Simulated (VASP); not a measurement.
Write the native input for VASP 6.6.1 that does the following.

```yaml
Task: single point
Functional: BLYP
Potentials_or_basis: VASP PAW PBE potentials, release 64 (Cd)
Cutoff: 520 eV
k_mesh: 9 × 9 × 9
Occupations: fermi-dirac, width 0.1 eV
Spin: no spin polarisation
Dipole_correction: no
Further_INCAR_settings: ALGO = Normal; EDIFF = 1e-06; NBANDS = 19
```

The structure of Cd lies in POSCAR:

```
Cd
1.0
    0.0000000000      3.4411376858      3.4411376858
    3.4411376858      0.0000000000      3.4411376858
    3.4411376858      3.4411376858      0.0000000000
Cd
2
Direct
    0.1250000000      0.1250000000      0.1250000000
    0.8750000000      0.8750000000      0.8750000000
```

This isn't the form of Cd at room conditions, which is hcp.

These files were run (other wordings do the same):

INCAR

```
SYSTEM = Cd
  PREC = Accurate
  ENCUT = 520
  EDIFF = 1E-6
  ISMEAR = -1
  SIGMA = 0.1
  LREAL = .FALSE.
  LASPH = .TRUE.
  NELM = 80
  ALGO = Normal
  ISIF = 2
  LWAVE = .FALSE.
  LCHARG = .FALSE.
  GGA = B5
  ALDAX = 1.0
  AGGAX = 1.0
  AGGAC = 1.0
  ALDAC = 0.0
  NBANDS = 19
```

KPOINTS

```
regular mesh
0
G
  9 9 9
  0 0 0
```

Potentials or basis: VASP PAW PBE potentials, release 64 (Cd).

The run is started by

```console
$ cat potpaw_PBE.64/Cd/POTCAR > POTCAR
$ mpirun -np 1 vasp_std > vasp.out
```

It gave:

- Pressure: 0.7 GPa
- Band gap on the k mesh: zero (bands 12 and 13 overlap by 4.06 eV)

Caveat: the PAW data sets were made with another functional, which shifts forces and pressure a little.

Run time: 19 s on 1 thread of Intel Xeon 8481C, with other jobs on the host, peak memory 0.22 GiB.
